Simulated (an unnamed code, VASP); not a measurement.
# Two plane-wave programs on Ge2SbO3

```
Ge Sb O
1.0
     5.70250    0.00000    0.00000
    -2.85125    4.93851    0.00000
     0.00000    0.00000    2.96601
Ge Sb O
2 1 3
Direct
  0.33333 0.66667 0.00000
  0.66667 0.33333 0.00000
  0.00000 0.00000 0.00000
  0.50000 0.00000 0.50000
  0.00000 0.50000 0.50000
  0.50000 0.50000 0.50000
```

Change from the starting cell: species swapped into the EuAl3Ag2 type (P6/mmm, No. 191).

Alike in both runs: functional PBE; k mesh 6 × 6 × 4; occupations gaussian, width 0.1 eV; no spin polarisation.

The unnamed code relaxed the structure, and its values are those at the end. VASP's run is a single point on that final structure, the one shown.

```csv
,VASP,unnamed code
version,VASP 6.6.1,unnamed code
potentials or method,"VASP PAW PBE potentials, release 64 (Ge_d, Sb, O)","scalar-relativistic, plane waves, PAW"
plane-wave cutoff (eV),520,420
valence electrons in the cell,51,61
```

```csv
,VASP,unnamed code,unnamed code less VASP
gap on the k mesh at the Fermi level (eV),none,none,-
pressure (GPa),0.0,-0.1,-0.07
```

A gap of «none» marks a metal or a gap that the smearing closes. VASP's potentials hold 51 valence electrons a cell and the unnamed code's 61, so a difference there can come from the potentials and not from the codes.

The k mesh is coarse, so the values compare programs but aren't converged. Spin-orbit coupling is off throughout.

Run times:

- unnamed code: 44 s of wall time on 1 thread of an Intel Xeon 6975P-C (Granite Rapids), started by `dft run input.yaml --threads 1 --pin off --max-ram 2560MiB --backend cpu --events-out ev --progress --plain --runs-dir out`.

Each time is that of a single run on a host shared with other jobs, which can slow it. The unnamed code's time covers its whole relaxation, of 12 steps. The unnamed code was a development build. These times show the scale of the cost.
